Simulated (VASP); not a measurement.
Runs of VASP 6.6.1 on Mn. The structure is that of space group Pm-3m (No. 221), or close to it. The cells are those of the table. 

```tsv
task	cell	gap on the mesh (eV)	pressure (GPa)	moment (μB)
electric field gradients	a = 2.333 Å, 1 atom	none	-10.1	0.57
electric field gradients	a = 2.241 Å, 1 atom	none	14.4	0.33
electric field gradients	a = 2.272 Å, 1 atom	none	4.4	0.43
single point	a = 2.272 Å, 1 atom	none	4.4	0.43
electric field gradients	a = 2.303 Å, 1 atom	none	-3.6	(a)
single point	a = 2.241 Å, 1 atom	none	14.4	0.33
electric field gradients	a = 2.288 Å, 1 atom	none	0.2	(b)
```

Alike in all rows: level PBE; potentials or basis VASP PAW PBE potentials, release 64 (Mn_pv); spin collinear, ferromagnetic start; k mesh 14 × 14 × 14; cutoff (eV) 520; smearing fermi-dirac 0.05 eV.

Estimate the missing entries.

(a) 0.51; (b) 0.47.

Caveats: the moment fell far below its start of 4 μB, so a state of higher moment may lie lower in energy.

A gap of «none» marks levels without a gap at the run's occupations.

Timing: 7 timed runs behind this took 21 to 29 s of wall time each (median 25 s), on one MPI rank of Intel Xeon 6975P-C (Granite Rapids). Launch command: `mpirun -np 1 vasp_std > vasp.out`. The hosts were shared with other jobs, which can slow a run.
